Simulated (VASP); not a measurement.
# CuCl (zinc blende type) in VASP: a series of runs

CuCl (zinc blende type) is run at these levels: PBE; tasks: single point.

Program: VASP 6.6.1. These are calculated values, not measurements. Logs are shortened: lines on timing, memory, paths and dates and some standing lists are left out, and cuts for length are marked.

## 1. The cell of the first run

It takes space group R3m (No. 160, trigonal). Conventional cell: a = 3.833 Å, b = 3.833 Å, c = 9.388 Å, α = 90.00°, β = 90.00°, γ = 120.00°. Within 3.0 Å of Cu (site symmetry 3m) lie 4 Cl at 2.29 to 2.37 Å. Cl (site symmetry 3m) has 4 Cu at 2.29 to 2.37 Å within 3.0 Å.

## 2. Single point, PBE

The input, INCAR:

```
PREC     = Accurate       # precision mode
ENCUT    = 600            # plane-wave cutoff, eV
EDIFF    = 1E-6           # SCF threshold, eV
ISMEAR   = -1             # smearing method
SIGMA    = 0.05           # smearing width, eV
LREAL    = False          # projectors in reciprocal space
LASPH    = True           # aspherical terms in the spheres
NELM     = 120            # most SCF steps
ALGO     = Normal         # electronic algorithm
ISIF     = 2              # what is computed and relaxed
LWAVE    = False          # write WAVECAR
LCHARG   = False          # write CHGCAR
GGA      = PE             # functional
NBANDS   = 16             # bands
GGA_COMPAT= False
```

The input, KPOINTS:

```
Automatic mesh
0
Gamma
  4 4 4
```

The input, POSCAR:

```
CuCl
1.0
    0.0000000000      2.7100000000      2.7100000000
    2.7100000000      0.0000000000      2.7100000000
    2.7100000000      2.7100000000      0.0000000000
Cu Cl
1 1
Direct
    0.0063913314      0.0063913314      0.0063913314
    0.2500000000      0.2500000000      0.2500000000
```

Potentials or basis: VASP PAW PBE potentials, release 64 (Cu, Cl).

Command:

```console
cat potpaw_PBE.64/Cu/POTCAR potpaw_PBE.64/Cl/POTCAR > POTCAR
mpirun -np 1 vasp_std > vasp.out
```

OUTCAR:

```text
PREC = Accurate
   ENCUT = 600
   EDIFF = 1E-6
   ISMEAR = -1
   LREAL = False
   LASPH = True
   NELM = 120
   ISIF = 2
   GGA = PE

 ion  position               nearest neighbor table
   1  0.006  0.006  0.006-   2 2.29   2 2.37   2 2.37   2 2.37
   2  0.250  0.250  0.250-   1 2.29   1 2.37   1 2.37   1 2.37

  LATTYP: Found a face centered cubic cell.
 ALAT       =     5.4200000000

  Lattice vectors:

 A1 = (   0.0000000000,   2.7100000000,   2.7100000000)
 A2 = (   2.7100000000,   0.0000000000,   2.7100000000)
 A3 = (   2.7100000000,   2.7100000000,   0.0000000000)

Analysis of symmetry for initial positions (statically):
=====================================================================
 Subroutine PRICEL returns:
 Original cell was already a primitive cell.

 Routine SETGRP: Setting up the symmetry group for a
 face centered cubic supercell.

 Subroutine GETGRP returns: Found  6 space group operations
 (whereof  6 operations were pure point group operations)
 out of a pool of 48 trial point group operations.

The static configuration has the point symmetry C_3v.

Analysis of symmetry for dynamics (positions and initial velocities):
=====================================================================
 Subroutine PRICEL returns:
 Original cell was already a primitive cell.

 Routine SETGRP: Setting up the symmetry group for a
 face centered cubic supercell.

 Subroutine GETGRP returns: Found  6 space group operations
 (whereof  6 operations were pure point group operations)
 out of a pool of 48 trial point group operations.

The dynamic configuration has the point symmetry C_3v.

 Subroutine INISYM returns: Found  6 space group operations
 (whereof  6 operations are pure point group operations),
 and found     1 'primitive' translations

----------------------------------------------------------------------------------------

                                     Primitive cell

  volume of cell :      39.8050

  direct lattice vectors                    reciprocal lattice vectors
     0.000000000  2.710000000  2.710000000    -0.184501845  0.184501845  0.184501845
     2.710000000  0.000000000  2.710000000     0.184501845 -0.184501845  0.184501845
     2.710000000  2.710000000  0.000000000     0.184501845  0.184501845 -0.184501845

  length of vectors
     3.832518754  3.832518754  3.832518754     0.319566570  0.319566570  0.319566570

  position of ions in fractional coordinates (direct lattice)
     0.006391331  0.006391331  0.006391331
     0.250000000  0.250000000  0.250000000

  ion indices of the primitive-cell ions
   primitive index   ion index
                 1           1
                 2           2

----------------------------------------------------------------------------------------

 KPOINTS: Automatic mesh

Automatic generation of k-mesh.
 Grid dimensions read from file:
 generate k-points for:    4    4    4

 Generating k-lattice:

  Cartesian coordinates                     Fractional coordinates (reciprocal lattice)
    -0.046125461  0.046125461  0.046125461     0.250000000  0.000000000  0.000000000
     0.046125461 -0.046125461  0.046125461     0.000000000  0.250000000  0.000000000
     0.046125461  0.046125461 -0.046125461     0.000000000  0.000000000  0.250000000

  Length of vectors
     0.079891642  0.079891642  0.079891642

  Shift w.r.t. Gamma in fractional coordinates (k-lattice)
     0.000000000  0.000000000  0.000000000

 Subroutine IBZKPT returns following result:
 ===========================================

 Found     13 irreducible k-points:

 Following reciprocal coordinates:
            Coordinates               Weight
  0.000000  0.000000  0.000000      1.000000
  0.250000  0.000000  0.000000      6.000000
  0.250000  0.250000  0.250000      2.000000
  0.500000  0.000000  0.000000      3.000000
  0.500000  0.500000  0.500000      1.000000
  0.250000  0.250000  0.000000      6.000000
  0.500000  0.250000  0.000000     12.000000
  0.250000  0.250000 -0.250000      6.000000
  0.500000  0.250000  0.500000      6.000000
 -0.250000  0.250000  0.000000      6.000000
  0.250000  0.250000  0.500000      6.000000
  0.500000  0.500000  0.000000      3.000000
 -0.250000  0.500000  0.250000      6.000000
   k-points           NKPTS =     13   k-points in BZ     NKDIM =     13   number of bands    NBANDS=     16
   number of dos      NEDOS =    301   number of ions     NIONS =      2
   total plane-waves  NPLWV =  32768
   dimension x,y,z NGX =    32 NGY =   32 NGZ =   32
   dimension x,y,z NGXF=    64 NGYF=   64 NGZF=   64
   ions per type =               1   1
   NGX,Y,Z   is equivalent  to a cutoff of  13.88, 13.88, 13.88 a.u.
   NGXF,Y,Z  is equivalent  to a cutoff of  27.76, 27.76, 27.76 a.u.
 SYSTEM =  unknown system
   PREC   = accura    normal or accurate (medium, high low for compatibility)
   ISTART =      0    job   : 0-new  1-cont  2-samecut
   ICHARG =      2    charge: 1-file 2-atom 10-const
   ISPIN  =      1    spin polarized calculation?
   LNONCOLLINEAR =      F non collinear calculations
   LSORBIT =      F    spin-orbit coupling
   LASPH  =      T    aspherical Exc in radial PAW
   ENCUT  =  600.0 eV  44.10 Ry    6.64 a.u.   7.65  7.65  7.65*2*pi/ulx,y,z
   NELM   =    120;   NELMIN=  2; NELMDL= -5     # of ELM steps
   EDIFF  = 0.1E-05   stopping-criterion for ELM
   LREAL  =      F    real-space projection
   EDIFFG = 0.1E-04   stopping-criterion for IOM
   NSW    =      0    number of steps for IOM
   IBRION =     -1    ionic relax: 0-MD 1-quasi-New 2-CG
   NFREE  =      0    steps in history (QN), initial steepest desc. (CG)
   ISIF   =      2    stress and relaxation
   ISYM   =      2    0-nonsym 1-usesym 2-fastsym
   POTIM  = 0.5000    time-step for ionic-motion
   TEBEG  =    0.0;   TEEND  =   0.0 temperature during run
   PSTRESS=    0.0 pullay stress
   NELECT =      18.0000    total number of electrons
   NUPDOWN=      -1.0000    fix difference up-down
   EMIN   =  10.00;   EMAX   =-10.00  energy-range for DOS
   EFERMI =   0.00;   METHOD = LEGACY
   ISMEAR =    -1;   SIGMA  =   0.05  broadening in eV -4-tet -1-fermi 0-gaus
   EFERMI_NEDOS =   21; number of points for ismear=-14 and -15
   IALGO  =     38    algorithm
   IMIX   =      4    mixing-type and parameters
     AMIX     =   0.40;   BMIX     =  1.00
     AMIX_MAG =   1.60;   BMIX_MAG =  1.00
  volume/ion in A,a.u.               =      19.90       134.31
  Fermi-wavevector in a.u.,A,eV,Ry     =   1.256569  2.374571 21.483135  1.578966
  Thomas-Fermi vector in A             =   2.390271
   LORBIT       =      0    0 simple, 1 ext, 2 COOP (PROOUT), +10 PAW based schemes
   GGA     = PE    functional components
   LHFCALC =     F    Hartree Fock is set to
   AEXX    =    0.0000 exact exchange contribution
   IVDW    =     0    specifies the selected vdW correction
   LEPSILON=     F    determine dielectric tensor
   LRPA    =     F    only Hartree local field effects (RPA)
 non-spin polarized calculation
  energy-cutoff  :      600.00
  volume of cell :       39.81
 maximum number of plane-waves:      1363
 NGX is ok and might be reduce to    32
   NGX = 15   NGY = 15   NGZ = 15

 number of electron      17.9999995 magnetization

 Free energy of the ion-electron system (eV)
  ---------------------------------------------------
  ext. energy  EPLUGINS =         0.00000000
  ---------------------------------------------------
  free energy    TOTEN  =        -6.32649361 eV

  energy without entropy =       -6.32635570  energy(sigma->0) =       -6.32642466

 E-fermi :   4.1609     XC(G=0):  -9.3855

 val. band max:        3.8905191275   @ k =   0.0000   0.0000   0.0000
 cond. band min:       4.4104210475   @ k =   0.0000   0.0000   0.0000
 fundamental gap:      0.5199019201
 Fermi energy:         4.1609334809

 k-point     1 :       0.0000    0.0000    0.0000
  band No.  band energies     occupation
      1     -13.1578      2.00000
      2      -1.1833      2.00000
      3      -1.0061      2.00000
      4      -1.0061      2.00000
      5       2.3818      2.00000
      6       2.3818      2.00000
[... 8 lines left out ...]
     15      15.5675      0.00000
     16      16.5178      0.00000

 k-point     2 :       0.2500    0.0000    0.0000
  band No.  band energies     occupation
      1     -12.9466      2.00000
      2      -1.9652      2.00000
      3      -1.1397      2.00000
      4      -1.0155      2.00000
      5       2.3705      2.00000
      6       2.3840      2.00000
[... 8 lines left out ...]
     15      14.8502      0.00000
     16      16.1374      0.00000

 k-point     3 :       0.2500    0.2500    0.2500
  band No.  band energies     occupation
      1     -12.9418      2.00000
      2      -2.0883      2.00000
      3      -0.9782      2.00000
      4      -0.9782      2.00000
      5       2.3616      2.00000
      6       2.3616      2.00000
[... 8 lines left out ...]
     15      14.7744      0.00000
     16      16.1521      0.00000

 k-point     4 :       0.5000    0.0000    0.0000
  band No.  band energies     occupation
      1     -12.7182      2.00000
      2      -2.7252      2.00000
      3      -1.1274      2.00000
      4      -1.0329      2.00000
      5       2.4321      2.00000
      6       2.4727      2.00000
[... 8 lines left out ...]
     15      16.8061      0.00000
     16      16.9634      0.00000
[... 115 lines left out ...]
 k-point    11 :       0.2500    0.2500    0.5000
  band No.  band energies     occupation
      1     -12.7198      2.00000
      2      -2.3346      2.00000
      3      -1.5478      2.00000
      4      -0.9843      2.00000
      5       2.3282      2.00000
      6       2.3662      2.00000
[... 8 lines left out ...]
     15      16.7883      0.00000
     16      17.6742      0.00000

 k-point    12 :       0.5000    0.5000    0.0000
  band No.  band energies     occupation
      1     -12.5739      2.00000
      2      -2.7056      2.00000
      3      -1.2543      2.00000
      4      -1.1357      2.00000
      5       2.2545      2.00000
      6       2.4946      2.00000
[... 8 lines left out ...]
     15      16.8210      0.00000
     16      17.7666      0.00000

 k-point    13 :      -0.2500    0.5000    0.2500
  band No.  band energies     occupation
      1     -12.5712      2.00000
      2      -2.1984      2.00000
      3      -1.8799      2.00000
      4      -1.2693      2.00000
      5       2.1978      2.00000
      6       2.2920      2.00000
[... 8 lines left out ...]
     15      17.5198      0.00000
     16      17.6070      0.00000

------------------------ aborting loop because EDIFF is reached ----------------------------------------

  FORCE on cell =-STRESS in cart. coord.  units (eV):
  Direction    XX          YY          ZZ          XY          YZ          ZX
  --------------------------------------------------------------------------------------
  -------------------------------------------------------------------------------------
  Total        0.1190886      0.1190886      0.1190886      0.1140148      0.1140148      0.1140148
  in kB        4.7933909      4.7933909      4.7933909      4.5891689      4.5891689      4.5891689
  external PRESSURE =       4.7933909 kB  Pullay stress =       0.0000000 kB

 VOLUME and BASIS-vectors are now :
 -----------------------------------------------------------------------------
  energy-cutoff  :      600.00
  volume of cell :       39.81
      direct lattice vectors                 reciprocal lattice vectors
     0.000000000  2.710000000  2.710000000    -0.184501845  0.184501845  0.184501845
     2.710000000  0.000000000  2.710000000     0.184501845 -0.184501845  0.184501845
     2.710000000  2.710000000  0.000000000     0.184501845  0.184501845 -0.184501845

 POSITION                                       TOTAL-FORCE (eV/Angst)
 -----------------------------------------------------------------------------------
      0.03464      0.03464      0.03464        -0.063110     -0.063110     -0.063110
      1.35500      1.35500      1.35500         0.063110      0.063110      0.063110
 -----------------------------------------------------------------------------------
    total drift:                                0.000028      0.000028      0.000029

  FREE ENERGIE OF THE ION-ELECTRON SYSTEM (eV)
  ---------------------------------------------------
  free  energy   TOTEN  =        -6.3264936078 eV

  energy  without entropy=       -6.3263557029  energy(sigma->0) =       -6.32642466
```

Wall time 18 s (1 thread of Intel Xeon 8259CL, shared host); peak memory 0.17 GiB.

What came out:

| Item | Value |
| --- | --- |
| Free energy | -6.3265 eV |
| Pressure | 0.5 GPa |
| Largest force | 0.109 eV/Å |
| Band gap on the k mesh | 0.52 eV |

Forces on the atoms (eV/Å):
```
Cu  -0.063 -0.063 -0.063
Cl   0.063  0.063  0.063
```

Stress tensor (GPa, compression positive):
```
0.48 0.46 0.46
0.46 0.48 0.46
0.46 0.46 0.48
```

Levels at points of the mesh, in eV from the valence-band top:
| k point | band 7 | band 8 | band 9 | band 10 | band 11 | band 12 |
| --- | --- | --- | --- | --- | --- | --- |
| (0.00, 0.00, 0.00) | -0.07 | -0.07 | 0.00 | 0.52 | 6.71 | 6.71 |
| (0.50, 0.00, 0.00) | -1.36 | -0.58 | -0.54 | 2.83 | 6.71 | 6.98 |
| (0.50, 0.50, 0.50) | -1.45 | -0.69 | -0.69 | 2.92 | 6.82 | 7.20 |
| (0.50, 0.50, 0.00) | -1.33 | -1.15 | -1.10 | 3.40 | 4.43 | 8.70 |

Caveat: the k points lie up to 0.50 Å⁻¹ apart; semilocal functionals underestimate gaps, and a narrow one can read as zero.

## 3. Single point, PBE

The input, INCAR:

```
SYSTEM = CuCl
PREC = Accurate ; ENCUT = 600
EDIFF = 1E-6 ; ISMEAR = -1
SIGMA = 0.02 ; LREAL = .False.
LASPH = .True. ; NELM = 120
ALGO = Normal ; ISIF = 2
LWAVE = .False. ; LCHARG = .False.
GGA = PE ; NBANDS = 16
GGA_COMPAT = .False.
```

The input, KPOINTS:

```
regular mesh
0
Gamma
  6 6 6
  0 0 0
```

POSCAR, as its differences from that of step 2:

```diff
@@ -8,3 +8,3 @@
 Direct
-    0.0063913314      0.0063913314      0.0063913314
+    0.0000000000      0.0000000000      0.0000000000
     0.2500000000      0.2500000000      0.2500000000
```

Potentials or basis: VASP PAW PBE potentials, release 64 (Cu, Cl).

Command:

```console
cat potpaw_PBE.64/Cu/POTCAR potpaw_PBE.64/Cl/POTCAR > POTCAR
mpirun -np 1 vasp_std > vasp.out
```

Run time: 25 s. Hardware: 1 thread of Intel Xeon 8259CL, shared host; peak memory 0.18 GiB.

It converged, with:

```
Free energy            : -6.3420 eV
Pressure               : 0.2 GPa
Band gap on the k mesh : 0.54 eV
```

Levels at points of the mesh, in eV from the valence-band top:
| k point | band 6 | band 7 | band 8 | band 9 | band 10 | band 11 | band 12 | band 13 |
| --- | --- | --- | --- | --- | --- | --- | --- | --- |
| (0.00, 0.00, 0.00) | -1.46 | 0.00 | 0.00 | 0.00 | 0.54 | 6.75 | 6.75 | 6.75 |
| (0.50, 0.00, 0.00) | -1.39 | -1.34 | -0.55 | -0.55 | 2.89 | 6.78 | 7.18 | 7.18 |
| (0.50, 0.50, 0.00) | -1.36 | -1.28 | -1.08 | -1.08 | 3.45 | 4.47 | 8.74 | 10.96 |

Caveat: semilocal functionals underestimate gaps, and a narrow one can read as zero.
